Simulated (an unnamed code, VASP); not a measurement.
**Two plane-wave programs on RbGeN**

```
CELL_PARAMETERS angstrom
2.16265 -5.61344 0.00000
2.16265 5.61344 0.00000
0.00000 0.00000 6.16975
ATOMIC_POSITIONS crystal
Rb 0.30946 0.69054 0.25000
Rb 0.69054 0.30946 0.75000
Ge 0.39551 0.60449 0.75000
Ge 0.60449 0.39551 0.25000
N 0.00000 0.00000 0.50000
N 0.00000 0.00000 0.00000
```

Change from the starting cell: species swapped into the YAlGe type (Cmcm, No. 63).

Alike in both runs: task single point; functional PBE; k mesh 4 × 4 × 4; occupations gaussian, width 0.1 eV; no spin polarisation.

```csv
,VASP,unnamed code
version,VASP 6.6.1,unnamed code
potentials or method,"VASP PAW PBE potentials, release 64 (Rb_sv, Ge_d, N)","scalar-relativistic, plane waves, PAW"
plane-wave cutoff (eV),520,420
valence electrons in the cell,56,56
```

|  | VASP | unnamed code | unnamed code less VASP |
| --- | --- | --- | --- |
| gap on the k mesh at the Fermi level (eV) | none | none | - |
| pressure (GPa) | -5.1 | -5.2 | -0.03 |
| traceless stress, the component that is largest in VASP (GPa) | -7.55 | -7.54 | +0.003 |
| rms of the force components (eV/Å) | 0.937 | 0.936 | -0.0012 |

Atom by atom the forces differ by 0.001 eV/Å (rms over components). A gap of «none» marks a metal or a gap that the smearing closes. With one functional, cell and mesh, what is left measures potentials, basis and numerics.

The k mesh is coarse, so the values compare programs but aren't converged.

How long it took:

|  | VASP | unnamed code |
| --- | --- | --- |
| wall time | not given | 5.9 s |
| run on | 1 core | 1 thread |
| processor | Intel Xeon 6975P-C (Granite Rapids) | Arm Neoverse V2 |
| launch command | `mpirun -np 1 vasp_std > vasp.out` | `dft run input.yaml --threads 1 --pin off --max-ram 2560MiB --backend cpu --events-out ev --progress --plain --runs-dir out` |

Each time is that of a single run on a shared host, so it is rough. A run may also have computed things that aren't shown. The unnamed code was a development build.
